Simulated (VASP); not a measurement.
Wanted: the native input for a VASP 6.6.1 run.

- Task: single point
- Functional: PBE
- Dispersion: D3(BJ)
- Potentials or basis: VASP PAW PBE potentials, release 64 (F, C, H)
- Cutoff: 520 eV
- k mesh: 4 × 4 × 1
- Occupations: gaussian, width 0.1 eV
- Spin: no spin polarisation
- Dipole correction: yes
- Further INCAR settings: ALGO = Normal; EDIFF = 1e-06; NBANDS = 18; NELMDL = -8

The structure of F2CH2 lies in POSCAR:

```
H2CF2
1.0
    5.0393684366      0.0000000000      0.0000000000
    0.0000000000      5.0393684366      0.0000000000
    0.0000000000      0.0000000000     25.1567573916
F C H
2 1 2
Direct
   -0.0940946342      0.0646179243      0.6582144148
   -0.4164978200      0.3652580887      0.6618770743
   -0.1462481551      0.3317344985      0.6611149919
   -0.0664852093      0.4279337650      0.6249598538
   -0.0626845937      0.4100558100      0.6982709818
```

One way to write it, as run:

INCAR

```
PREC = Accurate
ENCUT = 520
EDIFF = 1E-6
ISMEAR = 0
SIGMA = 0.1
LREAL = False
LASPH = True
NELM = 120
ALGO = Normal
ISIF = 2
LWAVE = False
LCHARG = False
LDIPOL = True
IDIPOL = 3
DIPOL = 0.5 0.5 0.661
GGA = PE
IVDW = 12
NBANDS = 18
GGA_COMPAT = False
NELMDL = -8
```

KPOINTS

```
Automatic mesh
0
Gamma
  4 4 1
```

Potentials or basis: VASP PAW PBE potentials, release 64 (F, C, H).

The run is started by

```sh
$ cat potpaw_PBE.64/F/POTCAR potpaw_PBE.64/C/POTCAR potpaw_PBE.64/H/POTCAR > POTCAR
$ mpirun -np 1 vasp_std > vasp.out
```

It gave:

```
Largest force                   : 0.596 eV/Å
Gap between the frontier levels : 7.07 eV
Dispersion energy per atom      : -0.012 eV
```

Wall time 3.5 min on 1 thread of Intel(R) Xeon(R) Processor (Emerald Rapids), with other jobs on the host, peak memory 0.69 GiB.
